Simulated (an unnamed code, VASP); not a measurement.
**One calculation of CuI2, two programs**

```
Cu I
1.0
     0.00000    3.51126    3.51126
     7.02251    3.51126    3.51126
     7.02251    7.02251    0.00000
Cu I
2 4
Direct
  0.00000 0.00000 0.00000
  0.00000 0.00000 0.50000
  0.25000 0.25000 0.00000
  0.75000 0.75000 0.00000
  0.25000 0.25000 0.50000
  0.75000 0.75000 0.50000
```

Alike in both runs: task single point; functional PBEsol; k mesh 5 × 5 × 5; occupations gaussian, width 0.05 eV; collinear spin; Hubbard terms Cu d U = 1.0 eV.

|  | VASP | unnamed code |
| --- | --- | --- |
| version | VASP 6.6.1 | unnamed code |
| potentials or method | VASP PAW PBE potentials, release 64 (Cu, I) | scalar-relativistic, plane waves, PAW |
| plane-wave cutoff (eV) | 520 | 420 |
| valence electrons in the cell | 50 | 106 |

|  | VASP | unnamed code | unnamed code less VASP |
| --- | --- | --- | --- |
| gap on the k mesh at the Fermi level (eV) | none | none | - |
| pressure (GPa) | -0.4 | -0.5 | -0.05 |

VASP's potentials were made for PBE, not for PBEsol. The programs project onto different local orbitals, so the same U acts differently, and such runs can settle in different states. A gap of «none» marks a metal or a gap that the smearing closes. VASP's potentials hold 50 valence electrons a cell and the unnamed code's 106, so a difference there can come from the potentials and not from the codes. The unnamed code's warnings: filled band counts differ across k points, seeded moment not kept, specified occupation not kept.

Neither program's run includes spin-orbit coupling.

Cost of the runs:

- unnamed code: 11 s of wall time on 4 threads of an Arm Neoverse V2, started by `dft run input.yaml --threads 4 --pin off --max-ram 6144MiB --backend cpu --events-out ev --progress --plain --runs-dir out`.

Each time is that of a single run on a host shared with other jobs, which can slow it. A time includes anything else that the run computed. The unnamed code was a development build.
